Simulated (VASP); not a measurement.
Input of a VASP 6.6.1 run:

The input INCAR:

```
SYSTEM = WC
PREC = Accurate
ENCUT = 1300
EDIFF = 1E-6
ISMEAR = 0
SIGMA = 0.15
LREAL = .FALSE.
LASPH = .TRUE.
NELM = 120
ALGO = Normal
ISIF = 2
LWAVE = .FALSE.
LCHARG = .TRUE.
GGA = PS
LELF = .TRUE.
LVHAR = .TRUE.
NBANDS = 16
GGA_COMPAT = .FALSE.
```

The input KPOINTS:

```
Automatic mesh
0
G
  18 18 18
  0 0 0
```

The input POSCAR:

```
WC
1.0
    0.0000000000      2.1954248550      2.1954248550
    2.1926840000      0.0027408550      2.1926840000
    2.1926840000      2.1926840000      0.0027408550
W C
1 1
Direct
    0.0000000000      0.0000000000      0.0000000000
    0.5000000000      0.5000000000      0.5000000000
```

Potentials or basis: VASP PAW PBE potentials, release 64 (W_sv, C_h).

Run with:

```sh
$ cat potpaw_PBE.64/W_sv/POTCAR potpaw_PBE.64/C_h/POTCAR > POTCAR
$ mpirun -np 1 vasp_std > vasp.out
```

Problem. Estimate the band gap on the k mesh.

Solution. Zero (bands 9 and 10 overlap by 3.16 eV).

Problem. Estimate the pressure.

Solution. -9.2 GPa.

Stress tensor (GPa, compression positive):
```
-9.20  0.00  0.00
 0.00 -9.22 -0.37
 0.00 -0.37 -9.22
```

Caveat: the cell differs from its parent crystal (strain +0.0025 x Voigt [0, 0, 0, 1, 0, 0]); the cell stands under tension; the PAW data sets were made with another functional, which shifts forces and pressure a little; spin-orbit coupling is left out, which moves the levels of the heavy elements.

The PBEsol single point behind this (2 atoms in its input) took 13 min of wall time on one MPI rank of AMD EPYC 9R14 (Zen 4). The host was shared, so the time is rough.
